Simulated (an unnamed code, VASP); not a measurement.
**One calculation of RbCl, two programs**

```
Rb Cl
1.0
     0.00000    3.29568    3.29568
     3.29568    0.00000    3.29568
     3.29568    3.29568    0.00000
Rb Cl
1 1
Direct
  0.00000 0.00000 0.00000
  0.50000 0.50000 0.50000
```

Change from the starting cell: volume scaled by 1.02, PAW files.

Alike in both runs: task electric field gradients; functional PBE; k mesh 6 × 6 × 6; occupations fermi-dirac, width 0.03 eV; no spin polarisation.

|  | VASP | unnamed code |
| --- | --- | --- |
| version | VASP 6.6.1 | unnamed code |
| potentials or method | VASP PAW PBE potentials, release 64 (Rb_sv, Cl) | PAW with the unnamed code's default frozen-core files, scalar-relativistic |
| plane-wave cutoff (eV) | 400 | 420 |
| valence electrons in the cell | 16 | 16 |

```csv
,VASP,unnamed code,unnamed code less VASP
gap on the k mesh at the Fermi level (eV),4.98,4.99,+0.004
pressure (GPa),0.8,0.8,0.00
```

The functional is the same, so the differences come from potentials, cutoffs and numerics.
